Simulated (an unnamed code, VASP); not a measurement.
## SrCl2 in VASP and in the unnamed code

```
CELL_PARAMETERS angstrom
0.00000 3.39943 3.49772
3.39943 0.00000 3.49772
3.39943 3.39943 0.00000
ATOMIC_POSITIONS crystal
Sr 0.00000 0.00000 0.00000
Cl 0.25000 0.25000 0.25000
Cl 0.75000 0.75000 0.75000
```

Change from the starting cell: biaxial_xy strain -2.8%.

Alike in both runs: task single point; functional r2SCAN; k mesh 6 × 6 × 6; no spin polarisation.

```csv
,VASP,unnamed code
version,VASP 6.6.1,unnamed code
potentials or method,"VASP PAW PBE potentials, release 64 (Sr_sv, Cl)","plane waves, PAW"
plane-wave cutoff (eV),520,500
occupations,"gaussian, width 0.01 eV",fixed
valence electrons in the cell,24,24
```

|  | VASP | unnamed code | unnamed code less VASP |
| --- | --- | --- | --- |
| gap on the k mesh at the Fermi level (eV) | 5.88 | 5.88 | -0.001 |
| pressure (GPa) | 2.5 | 2.4 | -0.07 |
| traceless stress, the component that is largest in VASP (GPa) | -1.11 | -1.12 | -0.007 |

VASP's potentials were made for PBE, not for r2SCAN.
